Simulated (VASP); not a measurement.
Set up this calculation in VASP 6.6.1, as the native input.

```
Task                   : single point
Functional             : PBEsol
Potentials or basis    : VASP PAW PBE potentials, release 64 (Zr_sv)
Cutoff                 : 500 eV
k mesh                 : 12 × 12 × 7
Occupations            : fermi-dirac, width 0.05 eV
Spin                   : no spin polarisation
Dipole correction      : no
Further INCAR settings : ALGO = Normal; EDIFF = 1e-06; NBANDS = 19
```

The structure of Zr lies in POSCAR:

```
Zr
1.0
    3.2534045973      0.0000000000      0.0000000000
   -1.6267022986      2.8175310300      0.0000000000
    0.0000000000      0.0000000000      5.1810870861
Zr
2
Direct
    0.3333333333      0.6666666667      0.2500000000
    0.6666666667      0.3333333333      0.7500000000
```

One way to write it, as run:

INCAR

```
PREC = Accurate
ENCUT = 500
EDIFF = 1E-6
ISMEAR = -1
SIGMA = 0.05
LREAL = False
LASPH = True
NELM = 120
ALGO = Normal
ISIF = 2
LWAVE = False
LCHARG = False
GGA = PS
NBANDS = 19
GGA_COMPAT = False
```

KPOINTS

```
Automatic mesh
0
Gamma
  12 12 7
```

Potentials or basis: VASP PAW PBE potentials, release 64 (Zr_sv).

Launch:

```bash
$ cat potpaw_PBE.64/Zr_sv/POTCAR > POTCAR
$ mpirun -np 1 vasp_std > vasp.out
```

It gave:

- Pressure: -4.9 GPa
- Band gap on the k mesh: zero (bands 12 and 13 overlap by 1.09 eV)

Caveat: the cell stands under tension; the PAW data sets were made with another functional, which shifts forces and pressure a little.

It took 36 s on 1 thread of Intel(R) Xeon(R) Processor (Emerald Rapids), on a shared host, peak memory 0.19 GiB.
